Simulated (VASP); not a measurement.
# Ga16HO24 (a cell with a defect) in VASP: single point with LDA

Aim: the single point of Ga16HO24 (a cell with a defect) with LDA.

Everything below comes from runs of VASP 6.6.1. Logs are shortened: lines on timing, memory, paths and dates and some standing lists are left out, and cuts for length are marked.

## 1. The cell of the first run

The cell holds a defect, 41 atoms: a = 5.399 Å, b = 10.798 Å, c = 10.798 Å, α = 55.86°, β = 55.86°, γ = 55.86°.

## 2. Single point, LDA, collinear spin

The input, INCAR:

```
ALGO     = Normal         # electronic algorithm
EDIFF    = 1E-6           # SCF threshold, eV
ENCUT    = 520            # plane-wave cutoff, eV
GGA      = CA             # functional
GGA_COMPAT= F            
ISIF     = 2              # what is computed and relaxed
ISMEAR   = -1             # smearing method
ISPIN    = 2              # spin polarisation
LASPH    = T              # aspherical terms in the spheres
LCHARG   = T              # write CHGCAR
LELF     = T              # ELF
LORBIT   = 11             # projections on sites
LREAL    = Auto         
LVHAR    = T            
LWAVE    = F              # write WAVECAR
MAGMOM   = 0.01 0.01 0.01 0.01 0.01 0.01 0.01 0.01 0.01 0.01 0.01 0.01 0.01 0.01 0.01 0.01 0.02 0.02 0.02 0.02 0.02 0.02 0.02 0.02 0.02 0.02 0.02 0.02 0.02 0.01 0.02 0.02 0.02 0.02 0.02 0.02 0.02 0.02 0.02 0.02 0 # initial moments
NBANDS   = 206            # bands
NELM     = 200            # most SCF steps
NUPDOWN  = 1.0            # fixed moment
PREC     = Accurate       # precision mode
SIGMA    = 0.01           # smearing width, eV
```

The input, KPOINTS:

```
Automatic mesh
0
Gamma
  1 1 1
  0.25 0.25 0.25
```

The input, POSCAR:

```
Ga16HO24
1.0
    2.5289754451      1.4601046709      4.5413080054
   -5.0579508901      2.9202093417      9.0826160107
    0.0000000000     -5.8404185822      9.0826160433
Ga O H
16 24 1
Direct
    0.8897288109      0.4122788530      0.4385115816
    0.6682841899      0.3165865211      0.3137564155
    0.1418975155      0.0712812283      0.0708062162
    0.3608131516      0.1755945884      0.1747183349
    0.8477121495      0.4262047539      0.9305897501
    0.6408543605      0.3208116019      0.8213389659
    0.1482058285      0.0653407458      0.5747733611
    0.3605632646      0.1798207340      0.6760588048
    0.8555615022      0.9272582773      0.4270526931
    0.6370819706      0.8263101872      0.3234837673
    0.1273121462      0.5699622469      0.0677598103
    0.3293066733      0.6857187089      0.1606988726
    0.8456586232      0.9306161576      0.9259426073
    0.6423620470      0.8231030643      0.8181653778
    0.1277681377      0.5746293838      0.5820656872
    0.3556940932      0.6778847515      0.6777073615
    0.7488479940      0.2239824949      0.0243871533
    0.4448908707      0.0283266268      0.3740399050
    0.0486299426      0.3728633895      0.2261203664
    0.2780000898      0.2767421456      0.4711353463
    0.9527054094      0.1206735830      0.2741353238
    0.5423878145      0.4732416430      0.1279221685
    0.7590759337      0.2273591014      0.5227568594
    0.4437352126      0.0264908815      0.8733742547
    0.0518288460      0.3758191577      0.7212088700
    0.2456484594      0.2762710632      0.9736681263
    0.9466514416      0.1256506659      0.7729421168
    0.5530781324      0.4730456775      0.6222778420
    0.7354116093      0.7239579915      0.0249209071
    0.4168648845      0.5532138368      0.3653030783
    0.0464845089      0.8749033069      0.2197701350
    0.2458174661      0.7772010720      0.4746981940
    0.9153111964      0.6235166882      0.2789742384
    0.5510530828      0.9725470949      0.1239653811
    0.7460409132      0.7244889716      0.5265509882
    0.4435485457      0.5245297382      0.8742990168
    0.0491021477      0.8734629820      0.7234274614
    0.2418746565      0.7755069237      0.9674928779
    0.9421337580      0.6230476892      0.7786942185
    0.5528820508      0.9743792355      0.6228560626
    0.5488203022      0.6144043828      0.3255167681
```

Potentials or basis: VASP PAW LDA potentials, release 64 (Ga_d, O, H).

Started as:

```sh
$ cat potpaw_LDA.64/Ga_d/POTCAR potpaw_LDA.64/O/POTCAR potpaw_LDA.64/H/POTCAR > POTCAR
$ mpirun -np 1 vasp_std > vasp.out
```

OUTCAR:

```text
EDIFF = 1E-6
   ENCUT = 520
   GGA = CA
   ISIF = 2
   ISMEAR = -1
   ISPIN = 2
   LASPH = T
   LORBIT = 11
   LREAL = Auto
   NELM = 200
   NUPDOWN = 1.0
   PREC = Accurate

 ion  position               nearest neighbor table
   1  0.890  0.412  0.439-  20 1.86  28 1.94  33 1.97  23 2.03  19 2.16   7 2.90
   2  0.668  0.317  0.314-  21 1.91  20 1.92  22 1.94  19 2.01  23 2.13  30 2.35   4 2.90
   3  0.142  0.071  0.071-  24 1.95  17 1.95  31 1.95  21 2.08  34 2.11  26 2.11   4 2.89
   4  0.361  0.176  0.175-  17 1.94  18 1.95  19 1.98  34 2.09  26 2.10  21 2.11   3 2.89   2 2.90

   5  0.848  0.426  0.931-  26 1.96  39 1.96  22 1.96  17 2.07  36 2.10  25 2.13   6 2.89
   6  0.641  0.321  0.821-  27 1.95  26 1.95  28 1.96  36 2.10  17 2.10  25 2.12   5 2.89
   7  0.148  0.065  0.575-  37 1.92  18 1.94  23 1.97  40 2.07  27 2.08  20 2.24   1 2.90
   8  0.361  0.180  0.676-  24 1.94  25 1.94  23 1.98  20 2.04  40 2.12  27 2.14
   9  0.856  0.927  0.427-  21 1.94  32 1.94  40 1.95  35 2.10  18 2.11  31 2.14  10 2.85
  10  0.637  0.826  0.323-  32 1.96  34 1.96  33 1.99  31 2.07  18 2.07  35 2.09   9 2.85
  11  0.127  0.570  0.068-  36 1.93  29 1.93  19 1.94  38 2.14  33 2.16  22 2.19  12 2.82
  12  0.329  0.686  0.161-  31 1.94  38 1.96  29 1.96  30 2.00  22 2.05  33 2.14  11 2.82  14 2.89

  13  0.846  0.931  0.926-  34 1.94  38 1.95  27 1.96  24 2.07  37 2.10  29 2.14  14 2.88
  14  0.642  0.823  0.818-  40 1.93  39 1.95  38 1.99  29 2.09  37 2.09  24 2.11  13 2.88  12 2.89
[... 25 lines left out ...]
  39  0.942  0.623  0.779-  14 1.95   5 1.96  15 2.01  16 2.13
  40  0.553  0.974  0.623-  14 1.93   9 1.95   7 2.07   8 2.12
  41  0.549  0.614  0.326-  30 1.00

  LATTYP: Found a base centered monoclinic cell.
 ALAT       =    14.7964817519
 B/A-ratio  =     0.6836693986
 C/A-ratio  =     0.3648959281
 COS(beta)  =    -0.0893300005

  Lattice vectors:

 A1 = (   7.5869263352,  -1.4601046708,  -4.5413080053)
 A2 = (   2.5289754451,   7.3005232531,  -4.5413080379)
 A3 = (   2.5289754451,   1.4601046709,   4.5413080054)

Analysis of symmetry for initial positions (statically):
=====================================================================
 Subroutine PRICEL returns:
 Original cell was already a primitive cell.

 Routine SETGRP: Setting up the symmetry group for a
 base centered monoclinic supercell.

 Subroutine GETGRP returns: Found  1 space group operations
 (whereof  1 operations were pure point group operations)
 out of a pool of  4 trial point group operations.

The static configuration has the point symmetry C_1 .

Analysis of symmetry for dynamics (positions and initial velocities):
=====================================================================
 Subroutine PRICEL returns:
 Original cell was already a primitive cell.

 Routine SETGRP: Setting up the symmetry group for a
 base centered monoclinic supercell.

 Subroutine GETGRP returns: Found  1 space group operations
 (whereof  1 operations were pure point group operations)
 out of a pool of  4 trial point group operations.

The dynamic configuration has the point symmetry C_1 .

Analysis of structural, dynamic, and magnetic symmetry:
=====================================================================
 Subroutine PRICEL returns:
 Original cell was already a primitive cell.

 Routine SETGRP: Setting up the symmetry group for a
 base centered monoclinic supercell.

 Subroutine GETGRP returns: Found  1 space group operations
 (whereof  1 operations were pure point group operations)
 out of a pool of  4 trial point group operations.

The overall configuration has the point symmetry C_1 .

 Subroutine INISYM returns: Found  1 space group operations
 (whereof  1 operations are pure point group operations),
 and found     1 'primitive' translations

----------------------------------------------------------------------------------------

                                     Primitive cell

  volume of cell :     402.4582

  direct lattice vectors                    reciprocal lattice vectors
     2.528975445  1.460104671  4.541308005     0.197708523  0.114147069  0.073400291
    -5.057950890  2.920209342  9.082616011    -0.098854262  0.057073535  0.036700146
[... 132 lines left out ...]
   ICHARG =      2    charge: 1-file 2-atom 10-const
   ISPIN  =      2    spin polarized calculation?
   LNONCOLLINEAR =      F non collinear calculations
   LSORBIT =      F    spin-orbit coupling
   LASPH  =      T    aspherical Exc in radial PAW
   ENCUT  =  520.0 eV  38.22 Ry    6.18 a.u.  10.04 20.08 20.08*2*pi/ulx,y,z
   NELM   =    200;   NELMIN=  2; NELMDL= -5     # of ELM steps
   EDIFF  = 0.1E-05   stopping-criterion for ELM
   LREAL  =      T    real-space projection
   EDIFFG = 0.1E-04   stopping-criterion for IOM
   NSW    =      0    number of steps for IOM
   IBRION =     -1    ionic relax: 0-MD 1-quasi-New 2-CG
   NFREE  =      0    steps in history (QN), initial steepest desc. (CG)
   ISIF   =      2    stress and relaxation
   ISYM   =      2    0-nonsym 1-usesym 2-fastsym
   POTIM  = 0.5000    time-step for ionic-motion
   TEBEG  =    0.0;   TEEND  =   0.0 temperature during run
   PSTRESS=    0.0 pullay stress
   NELECT =     353.0000    total number of electrons
   NUPDOWN=       1.0000    fix difference up-down
   EMIN   =  10.00;   EMAX   =-10.00  energy-range for DOS
   EFERMI =   0.00;   METHOD = LEGACY
   ISMEAR =    -1;   SIGMA  =   0.01  broadening in eV -4-tet -1-fermi 0-gaus
   EFERMI_NEDOS =   21; number of points for ismear=-14 and -15
   IALGO  =     38    algorithm
   IMIX   =      4    mixing-type and parameters
     AMIX     =   0.40;   BMIX     =  1.00
     AMIX_MAG =   1.60;   BMIX_MAG =  1.00
  volume/ion in A,a.u.               =       9.82        66.24
  Fermi-wavevector in a.u.,A,eV,Ry     =   1.567086  2.961363 33.412619  2.455758
  Thomas-Fermi vector in A             =   2.669318
   LORBIT       =     11    0 simple, 1 ext, 2 COOP (PROOUT), +10 PAW based schemes
   GGA     = CA    functional components
   LHFCALC =     F    Hartree Fock is set to
   AEXX    =    0.0000 exact exchange contribution
   IVDW    =     0    specifies the selected vdW correction
   LEPSILON=     F    determine dielectric tensor
   LRPA    =     F    only Hartree local field effects (RPA)
 spin polarized calculation
  energy-cutoff  :      520.00
  volume of cell :      402.46
 maximum number of plane-waves:     10836
 NGX is ok and might be reduce to    40

 number of electron     353.0000035 magnetization       1.0000131

 Free energy of the ion-electron system (eV)
  ---------------------------------------------------
  ext. energy  EPLUGINS =         0.00000000
  ---------------------------------------------------
  free energy    TOTEN  =      -274.22051951 eV

  energy without entropy =     -274.22051951  energy(sigma->0) =     -274.22051951

 E-fermi :   4.0696     XC(G=0): -12.5472

 val. band max:        7.2300393849   @ k =   0.2500   0.2500   0.2500
 cond. band min:       7.2728122947   @ k =   0.2500   0.2500   0.2500
 fundamental gap:      0.0427729098
 Fermi energy:         7.5114456925

 spin component 1

 k-point     1 :       0.2500    0.2500    0.2500
  band No.  band energies     occupation
      1     -15.1661      1.00000
      2     -14.3051      1.00000
      3     -13.7006      1.00000
      4     -13.6301      1.00000
      5     -13.5970      1.00000
      6     -13.5593      1.00000
[... 180 lines left out ...]
    187      10.3583      0.00000
    188      10.4153      0.00000
 Fermi energy:         4.0695536133

 spin component 2

 k-point     1 :       0.2500    0.2500    0.2500
  band No.  band energies     occupation
      1     -15.1397      1.00000
      2     -14.2752      1.00000
      3     -13.6687      1.00000
      4     -13.5996      1.00000
      5     -13.5660      1.00000
      6     -13.5287      1.00000
[... 180 lines left out ...]
    187      10.3956      0.00000
    188      10.4517      0.00000
 [bands above 188 left out]

------------------------ aborting loop because EDIFF is reached ----------------------------------------

  FORCE on cell =-STRESS in cart. coord.  units (eV):
  Direction    XX          YY          ZZ          XY          YZ          ZX
  --------------------------------------------------------------------------------------
  -------------------------------------------------------------------------------------
  Total      -15.8994305    -19.5233623    -17.1283294     -0.7799347     -1.5100513      1.2641246
  in kB      -63.2952840    -77.7220771    -68.1875036     -3.1049030     -6.0114810      5.0324521
  external PRESSURE =     -69.7349549 kB  Pullay stress =       0.0000000 kB

 VOLUME and BASIS-vectors are now :
 -----------------------------------------------------------------------------
  energy-cutoff  :      520.00
  volume of cell :      402.46
      direct lattice vectors                 reciprocal lattice vectors
     2.528975445  1.460104671  4.541308005     0.197708523  0.114147069  0.073400291
    -5.057950890  2.920209342  9.082616011    -0.098854262  0.057073535  0.036700146
     0.000000000 -5.840418582  9.082616043     0.000000000 -0.114147069  0.036700146

 POSITION                                       TOTAL-FORCE (eV/Angst)
 -----------------------------------------------------------------------------------
      0.16482     -0.05805     11.76794         0.064596     -0.032405     -0.031946
      0.08880      0.06779      8.76005         0.030378     -0.011554      0.024612
     -0.00168      0.00180      1.93493        -0.008591     -0.004812      0.055903
      0.02434      0.01917      4.82032         0.013314     -0.001027     -0.062228
     -0.01188     -2.95268     16.17297         0.005067      0.001900     -0.059545
     -0.00194     -2.92441     13.28403         0.001581     -0.004070      0.066335
[... 33 lines left out ...]
     -3.53014      0.01492     17.01788        -0.063775     -0.009722     -0.014214
     -1.71967      0.69437     11.02930         0.032502      0.306919      0.422593
 -----------------------------------------------------------------------------------
    total drift:                               -0.001318      0.011572      0.013273

  FREE ENERGIE OF THE ION-ELECTRON SYSTEM (eV)
  ---------------------------------------------------
  free  energy   TOTEN  =      -274.2205195066 eV

  energy  without entropy=     -274.2205195066  energy(sigma->0) =     -274.22051951

 total charge

# of ion       s       p       d       tot
------------------------------------------
    1        0.726   0.733  10.217  11.677
    2        0.706   0.725  10.226  11.656
    3        0.693   0.711  10.226  11.630
    4        0.696   0.710  10.224  11.629
    5        0.694   0.706  10.221  11.620
    6        0.695   0.706  10.220  11.621
[... 33 lines left out ...]
   40        1.554   3.466   0.000   5.020
   41        0.575   0.127   0.000   0.703
--------------------------------------------------
tot         49.056  94.779 163.594 307.430

 magnetization (x)

# of ion       s       p       d       tot
------------------------------------------
    1        0.033   0.002   0.000   0.035
    2        0.023   0.001   0.000   0.024
    3        0.021   0.001   0.000   0.022
    4        0.023   0.001   0.000   0.024
    5        0.022   0.001   0.000   0.023
    6        0.023   0.001   0.000   0.024
[... 33 lines left out ...]
   40        0.009   0.009   0.000   0.018
   41       -0.000   0.001   0.000   0.001
--------------------------------------------------
tot          0.595   0.236   0.002   0.833
```

Run time: 16 min. Hardware: 1 thread of Intel Xeon 8259CL, shared host; peak memory 0.55 GiB.

What came out:

```
Free energy                                           : -274.2205 eV
Pressure                                              : -7.0 GPa
Largest force                                         : 0.523 eV/Å
Net moment                                            : 1.00 μB per cell
Site moments                                          : Ga +0.04, +0.02, +0.03 (each value once); O +0.02, +0.01 (each value once); H +0.00 μB
Valence electrons inside the program's atomic spheres : Ga 11.68, 11.66, 11.63, 11.62, 11.64, 11.65 (each value once); O 5.02, 5.01, 5.04, 5.03, 5.11, 5.00 (each value once); H 0.70
```

Forces on the atoms (eV/Å):
```
Ga   0.065 -0.032 -0.032
Ga   0.030 -0.012  0.025
Ga  -0.009 -0.005  0.056
Ga   0.013 -0.001 -0.062
Ga   0.005  0.002 -0.060
Ga   0.002 -0.004  0.066
Ga   0.028 -0.022  0.052
Ga  -0.016  0.021 -0.076
Ga  -0.009 -0.009 -0.049
Ga  -0.018 -0.001  0.072
Ga   0.002  0.011  0.041
Ga   0.019  0.011 -0.028
Ga   0.011  0.011 -0.062
Ga   0.009  0.007  0.058
Ga  -0.019  0.004  0.034
Ga  -0.011  0.011 -0.045
O   -0.039  0.048  0.008
O    0.089 -0.014 -0.015
O   -0.044 -0.042 -0.040
O   -0.004 -0.046  0.028
O    0.015  0.064 -0.001
O   -0.044  0.030  0.025
O   -0.010  0.062  0.024
O    0.070  0.011  0.015
O   -0.025 -0.055  0.012
O    0.033 -0.061  0.002
O    0.024  0.050 -0.014
O   -0.038 -0.004  0.010
O   -0.015  0.057 -0.018
O   -0.059 -0.262 -0.366
O   -0.035 -0.048 -0.025
O    0.046 -0.041 -0.013
O    0.015 -0.002 -0.050
O   -0.070  0.006  0.007
O   -0.050  0.042  0.006
O    0.047 -0.009 -0.004
O   -0.031 -0.049  0.001
O    0.024 -0.101  0.042
O    0.030  0.075 -0.033
O   -0.064 -0.010 -0.014
H    0.033  0.307  0.423
```

Caveat: the k points lie up to 1.17 Å⁻¹ apart, too coarse for converged energies, forces and pressures; the total moment is fixed, so each spin has its own Fermi level and the state may be an excited one.
